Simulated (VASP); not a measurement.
# WSeS (l.b) in VASP: single point with LDA

Aim: the single point of WSeS (l.b) with LDA.

Program: VASP 6.6.1. These are calculated values, not measurements. Logs are shortened: lines on timing, memory, paths and dates and some standing lists are left out, and cuts for length are marked.

**1. The cell of the first run**

The cell holds a slab with vacuum, 3 atoms: a = 3.153 Å, b = 3.153 Å, c = 24.320 Å, α = 90.00°, β = 90.00°, γ = 120.00°.

**2. Single point, LDA**

INCAR reads:

```
SYSTEM = WSeS
ALGO = Normal
DIPOL = 0.5 0.5 0.623
EDIFF = 1E-6
ENCUT = 400
GGA_COMPAT = .False.
IDIPOL = 3
ISIF = 2
ISMEAR = 0
LASPH = .True.
LCHARG = .True.
LDIPOL = .True.
LELF = .True.
LREAL = .False.
LVACPOTAV = .True.
LVHAR = .True.
LWAVE = .False.
NBANDS = 20
NELM = 120
NELMDL = -8
PREC = Accurate
SIGMA = 0.04
```

KPOINTS reads:

```
k-points
0
Gamma
  12 12 1
  0 0 0
```

POSCAR reads:

```
WSeS
1.0
    3.1528442654      0.0000000000      0.0000000000
   -1.5764221327      2.7304432280      0.0000000000
    0.0000000000      0.0000000000     24.3200000000
S W Se
1 1 1
Direct
    0.3333333333      0.6666666667      0.5577387248
    0.6666666667      0.3333333333      0.6211372690
    0.3333333333      0.6666666667      0.6914895832
```

Potentials or basis: VASP PAW LDA potentials, release 64 (S, W_sv, Se).

The run is started by

```bash
> cat potpaw_LDA.64/S/POTCAR potpaw_LDA.64/W_sv/POTCAR potpaw_LDA.64/Se/POTCAR > POTCAR
> mpirun -np 1 vasp_std > vasp.out
```

OUTCAR:

```text
SYSTEM = WSeS
   EDIFF = 1E-6
   ENCUT = 400
   ISIF = 2
   ISMEAR = 0
   LASPH = .True.
   LREAL = .False.
   NELM = 120
   NELMDL = -8
   PREC = Accurate

 ion  position               nearest neighbor table
   1  0.333  0.667  0.558-   2 2.39   2 2.39   2 2.39
   2  0.667  0.333  0.621-   1 2.39   1 2.39   1 2.39   3 2.50   3 2.50   3 2.50
   3  0.333  0.667  0.691-   2 2.50   2 2.50   2 2.50

  LATTYP: Found a hexagonal cell.
 ALAT       =     3.1528442654
 C/A-ratio  =     7.7136699287

  Lattice vectors:

 A1 = (   3.1528442654,   0.0000000000,   0.0000000000)
 A2 = (  -1.5764221327,   2.7304432280,   0.0000000000)
 A3 = (   0.0000000000,   0.0000000000,  24.3200000000)

Analysis of symmetry for initial positions (statically):
=====================================================================
 Subroutine PRICEL returns:
 Original cell was already a primitive cell.

 Routine SETGRP: Setting up the symmetry group for a
 hexagonal supercell.

 Subroutine GETGRP returns: Found  6 space group operations
 (whereof  6 operations were pure point group operations)
 out of a pool of 24 trial point group operations.

The static configuration has the point symmetry C_3v.

Analysis of symmetry for dynamics (positions and initial velocities):
=====================================================================
 Subroutine PRICEL returns:
 Original cell was already a primitive cell.

 Routine SETGRP: Setting up the symmetry group for a
 hexagonal supercell.

 Subroutine GETGRP returns: Found  6 space group operations
 (whereof  6 operations were pure point group operations)
 out of a pool of 24 trial point group operations.

The dynamic configuration has the point symmetry C_3v.

 Subroutine INISYM returns: Found  6 space group operations
 (whereof  6 operations are pure point group operations),
 and found     1 'primitive' translations

----------------------------------------------------------------------------------------

                                     Primitive cell

  volume of cell :     209.3627

  direct lattice vectors                    reciprocal lattice vectors
     3.152844265  0.000000000  0.000000000     0.317173928  0.183120453  0.000000000
    -1.576422133  2.730443228  0.000000000     0.000000000  0.366240905  0.000000000
     0.000000000  0.000000000 24.320000000     0.000000000  0.000000000  0.041118421

  length of vectors
     3.152844265  3.152844265 24.320000000     0.366240905  0.366240905  0.041118421

  position of ions in fractional coordinates (direct lattice)
     0.333333333  0.666666667  0.557738725
     0.666666667  0.333333333  0.621137269
     0.333333333  0.666666667  0.691489583

  ion indices of the primitive-cell ions
   primitive index   ion index
                 1           1
                 2           2
                 3           3

----------------------------------------------------------------------------------------

 KPOINTS: k-points

Automatic generation of k-mesh.
 Grid dimensions read from file:
 generate k-points for:   12   12    1

 Generating k-lattice:

  Cartesian coordinates                     Fractional coordinates (reciprocal lattice)
     0.026431161  0.015260038  0.000000000     0.083333333  0.000000000  0.000000000
     0.000000000  0.030520075  0.000000000     0.000000000  0.083333333  0.000000000
     0.000000000  0.000000000  0.041118421     0.000000000  0.000000000  1.000000000

  Length of vectors
     0.030520075  0.030520075  0.041118421

  Shift w.r.t. Gamma in fractional coordinates (k-lattice)
     0.000000000  0.000000000  0.000000000

 Subroutine IBZKPT returns following result:
 ===========================================

 Found     19 irreducible k-points:

 Following reciprocal coordinates:
            Coordinates               Weight
  0.000000  0.000000  0.000000      1.000000
  0.083333  0.000000  0.000000      6.000000
  0.166667  0.000000  0.000000      6.000000
  0.250000  0.000000  0.000000      6.000000
  0.333333  0.000000  0.000000      6.000000
  0.416667 -0.000000  0.000000      6.000000
[... 11 lines left out ...]
  0.333333  0.250000  0.000000     12.000000
  0.333333  0.333333  0.000000      2.000000
   k-points           NKPTS =     19   k-points in BZ     NKDIM =     19   number of bands    NBANDS=     20
   number of dos      NEDOS =    301   number of ions     NIONS =      3
   total plane-waves  NPLWV =  92160
   dimension x,y,z NGX =    24 NGY =   24 NGZ =  160
   dimension x,y,z NGXF=    48 NGYF=   48 NGZF=  320
   ions per type =               1   1   1
   NGX,Y,Z   is equivalent  to a cutoff of  12.65, 12.65, 10.94 a.u.
   NGXF,Y,Z  is equivalent  to a cutoff of  25.31, 25.31, 21.87 a.u.
 SYSTEM =  WSeS
   PREC   = accura    normal or accurate (medium, high low for compatibility)
   ISTART =      0    job   : 0-new  1-cont  2-samecut
   ICHARG =      2    charge: 1-file 2-atom 10-const
   ISPIN  =      1    spin polarized calculation?
   LNONCOLLINEAR =      F non collinear calculations
   LSORBIT =      F    spin-orbit coupling
   LASPH  =      T    aspherical Exc in radial PAW
   ENCUT  =  400.0 eV  29.40 Ry    5.42 a.u.   5.14  5.14 39.66*2*pi/ulx,y,z
   NELM   =    120;   NELMIN=  2; NELMDL= -8     # of ELM steps
   EDIFF  = 0.1E-05   stopping-criterion for ELM
   LREAL  =      F    real-space projection
   EDIFFG = 0.1E-04   stopping-criterion for IOM
   NSW    =      0    number of steps for IOM
   IBRION =     -1    ionic relax: 0-MD 1-quasi-New 2-CG
   NFREE  =      0    steps in history (QN), initial steepest desc. (CG)
   ISIF   =      2    stress and relaxation
   ISYM   =      2    0-nonsym 1-usesym 2-fastsym
   POTIM  = 0.5000    time-step for ionic-motion
   TEBEG  =    0.0;   TEEND  =   0.0 temperature during run
   PSTRESS=    0.0 pullay stress
   NELECT =      26.0000    total number of electrons
   NUPDOWN=      -1.0000    fix difference up-down
   EMIN   =  10.00;   EMAX   =-10.00  energy-range for DOS
   EFERMI =   0.00;   METHOD = LEGACY
   ISMEAR =     0;   SIGMA  =   0.04  broadening in eV -4-tet -1-fermi 0-gaus
   EFERMI_NEDOS =   21; number of points for ismear=-14 and -15
   IALGO  =     38    algorithm
   IMIX   =      4    mixing-type and parameters
     AMIX     =   0.40;   BMIX     =  1.00
     AMIX_MAG =   1.60;   BMIX_MAG =  1.00
  volume/ion in A,a.u.               =      69.79       470.95
  Fermi-wavevector in a.u.,A,eV,Ry     =   0.816770  1.543471  9.076616  0.667112
  Thomas-Fermi vector in A             =   1.927097
   LORBIT       =      0    0 simple, 1 ext, 2 COOP (PROOUT), +10 PAW based schemes
   GGA     = CA    functional components
   LHFCALC =     F    Hartree Fock is set to
   AEXX    =    0.0000 exact exchange contribution
   IVDW    =     0    specifies the selected vdW correction
   LEPSILON=     F    determine dielectric tensor
   LRPA    =     F    only Hartree local field effects (RPA)
 non-spin polarized calculation
 Gauss-broadening in eV      SIGMA  =   0.04
  energy-cutoff  :      400.00
  volume of cell :      209.36
 maximum number of plane-waves:      3825
 NGX is ok and might be reduce to    24
   NGX = 11   NGY = 11   NGZ = 79

 dipolmoment           0.000000      0.000000      0.000011 electrons x Angstroem

 number of electron      25.9999998 magnetization

 dipolmoment           0.000000      0.000000     -0.032475 electrons x Angstroem

 Free energy of the ion-electron system (eV)
  ---------------------------------------------------
  ext. energy  EPLUGINS =         0.00000000
  ---------------------------------------------------
  free energy    TOTEN  =       -25.09729241 eV

  energy without entropy =      -25.09729241  energy(sigma->0) =      -25.09729241

 E-fermi :  -2.0897     XC(G=0):  -3.3985

 val. band max:       -2.4089540368   @ k =   0.3333   0.3333   0.0000
 cond. band min:      -0.6358367307   @ k =   0.1667   0.1667   0.0000
 fundamental gap:      1.7731173061
 Fermi energy:        -2.0896895967

 k-point     1 :       0.0000    0.0000    0.0000
  band No.  band energies     occupation
      1     -75.8024      2.00000
      2     -40.3881      2.00000
      3     -40.1446      2.00000
      4     -40.1446      2.00000
      5     -17.4883      2.00000
      6     -15.8620      2.00000
[... 12 lines left out ...]
     19       3.0414      0.00000
     20       3.1992      0.00000

 k-point     2 :       0.0833    0.0000    0.0000
  band No.  band energies     occupation
      1     -75.8011      2.00000
      2     -40.3832      2.00000
      3     -40.1705      2.00000
      4     -40.1506      2.00000
      5     -17.3667      2.00000
      6     -15.8060      2.00000
[... 12 lines left out ...]
     19       3.2669      0.00000
     20       3.3661      0.00000

 k-point     3 :       0.1667    0.0000    0.0000
  band No.  band energies     occupation
      1     -75.7974      2.00000
      2     -40.3700      2.00000
      3     -40.2408      2.00000
      4     -40.1669      2.00000
      5     -17.0182      2.00000
      6     -15.6464      2.00000
[... 12 lines left out ...]
     19       3.6953      0.00000
     20       3.8087      0.00000

 k-point     4 :       0.2500    0.0000    0.0000
  band No.  band energies     occupation
      1     -75.7924      2.00000
      2     -40.3518      2.00000
      3     -40.3354      2.00000
      4     -40.1891      2.00000
      5     -16.4928      2.00000
      6     -15.4096      2.00000
[... 12 lines left out ...]
     19       4.2597      0.00000
     20       4.4743      0.00000

 k-point     5 :       0.3333    0.0000    0.0000
  band No.  band energies     occupation
      1     -75.7874      2.00000
      2     -40.4286      2.00000
      3     -40.3336      2.00000
      4     -40.2112      2.00000
      5     -15.8845      2.00000
      6     -15.1436      2.00000
[... 12 lines left out ...]
     19       4.5977      0.00000
     20       4.9439      0.00000

 k-point     6 :       0.4167   -0.0000    0.0000
  band No.  band energies     occupation
      1     -75.7837      2.00000
      2     -40.4959      2.00000
      3     -40.3202      2.00000
      4     -40.2273      2.00000
      5     -15.3593      2.00000
      6     -14.9182      2.00000
[... 12 lines left out ...]
     19       4.7852      0.00000
     20       5.0814      0.00000

 k-point     7 :       0.5000    0.0000    0.0000
  band No.  band energies     occupation
      1     -75.7824      2.00000
      2     -40.5203      2.00000
      3     -40.3153      2.00000
      4     -40.2332      2.00000
      5     -15.1467      2.00000
      6     -14.8211      2.00000
[... 12 lines left out ...]
     19       5.0254      0.00000
     20       5.2401      0.00000
[... 162 lines left out ...]
 k-point    15 :       0.3333    0.1667    0.0000
  band No.  band energies     occupation
      1     -75.7824      2.00000
      2     -40.4734      2.00000
      3     -40.3153      2.00000
      4     -40.2820      2.00000
      5     -15.1778      2.00000
      6     -14.8110      2.00000
[... 12 lines left out ...]
     19       5.5075      0.00000
     20       6.0696      0.00000

 k-point    16 :       0.4167    0.1667    0.0000
  band No.  band energies     occupation
      1     -75.7812      2.00000
      2     -40.4896      2.00000
      3     -40.3111      2.00000
      4     -40.2923      2.00000
      5     -14.9946      2.00000
      6     -14.7149      2.00000
[... 12 lines left out ...]
     19       6.0431      0.00000
     20       6.5112      0.00000

 k-point    17 :       0.2500    0.2500    0.0000
  band No.  band energies     occupation
      1     -75.7824      2.00000
      2     -40.4512      2.00000
      3     -40.3153      2.00000
      4     -40.3049      2.00000
      5     -15.1881      2.00000
      6     -14.8073      2.00000
[... 12 lines left out ...]
     19       5.5649      0.00000
     20       5.8615      0.00000

 k-point    18 :       0.3333    0.2500    0.0000
  band No.  band energies     occupation
      1     -75.7805      2.00000
      2     -40.4555      2.00000
      3     -40.3428      2.00000
      4     -40.3087      2.00000
      5     -14.9075      2.00000
      6     -14.6493      2.00000
[... 12 lines left out ...]
     19       5.2891      0.00000
     20       6.4813      0.00000

 k-point    19 :       0.3333    0.3333    0.0000
  band No.  band energies     occupation
      1     -75.7799      2.00000
      2     -40.4253      2.00000
      3     -40.3888      2.00000
      4     -40.3062      2.00000
      5     -14.8116      2.00000
      6     -14.5792      2.00000
[... 12 lines left out ...]
     19       4.6816      0.00000
     20       6.7195      0.00000

------------------------ aborting loop because EDIFF is reached ----------------------------------------

  FORCE on cell =-STRESS in cart. coord.  units (eV):
  Direction    XX          YY          ZZ          XY          YZ          ZX
  --------------------------------------------------------------------------------------
  -------------------------------------------------------------------------------------
  Total        1.1740342      1.1740342      0.1696529      0.0000000      0.0000000      0.0000000
  in kB        8.9844621      8.9844621      1.2982929      0.0000000      0.0000000      0.0000000
  external PRESSURE =       6.4224057 kB  Pullay stress =       0.0000000 kB

 VOLUME and BASIS-vectors are now :
 -----------------------------------------------------------------------------
  energy-cutoff  :      400.00
  volume of cell :      209.36
      direct lattice vectors                 reciprocal lattice vectors
     3.152844265  0.000000000  0.000000000     0.317173928  0.183120453  0.000000000
    -1.576422133  2.730443228  0.000000000     0.000000000  0.366240905  0.000000000
     0.000000000  0.000000000 24.320000000     0.000000000  0.000000000  0.041118421

 POSITION                                       TOTAL-FORCE (eV/Angst)
 -----------------------------------------------------------------------------------
     -0.00000      1.82030     13.56421         0.000000      0.000000     -0.006261
      1.57642      0.91015     15.10606        -0.000000      0.000000     -0.103067
     -0.00000      1.82030     16.81703         0.000000     -0.000000      0.109328
 -----------------------------------------------------------------------------------
    total drift:                                0.000000     -0.000000      0.000372

  FREE ENERGIE OF THE ION-ELECTRON SYSTEM (eV)
  ---------------------------------------------------
  free  energy   TOTEN  =       -25.0972924111 eV

  energy  without entropy=      -25.0972924111  energy(sigma->0) =      -25.09729241

 vacuum level on the upper side and lower side of the slab         2.886         3.569
```

Wall time 87 s (1 thread of Intel Xeon 6975P-C, shared host); peak memory 0.26 GiB.

What came out:

- Free energy: -25.0973 eV
- Largest force: 0.109 eV/Å
- Band gap on the k mesh: 1.77 eV, indirect (least direct gap 2.05 eV)

Forces on the atoms (eV/Å):
```
S    0.000  0.000 -0.006
W    0.000  0.000 -0.103
Se   0.000  0.000  0.109
```

Levels at points of the mesh, in eV from the valence-band top:
| k point | band 9 | band 10 | band 11 | band 12 | band 13 | band 14 | band 15 | band 16 | band 17 | band 18 |
| --- | --- | --- | --- | --- | --- | --- | --- | --- | --- | --- |
| (0.00, 0.00, 0.00) | -2.62 | -2.45 | -1.12 | -1.12 | -0.31 | 3.18 | 3.18 | 3.49 | 3.49 | 4.65 |
| (0.50, 0.00, 0.00) | -4.39 | -3.21 | -2.26 | -0.94 | -0.77 | 3.01 | 3.16 | 4.01 | 4.86 | 5.11 |

Caveat: spin-orbit coupling is left out, which moves the levels of the heavy elements.
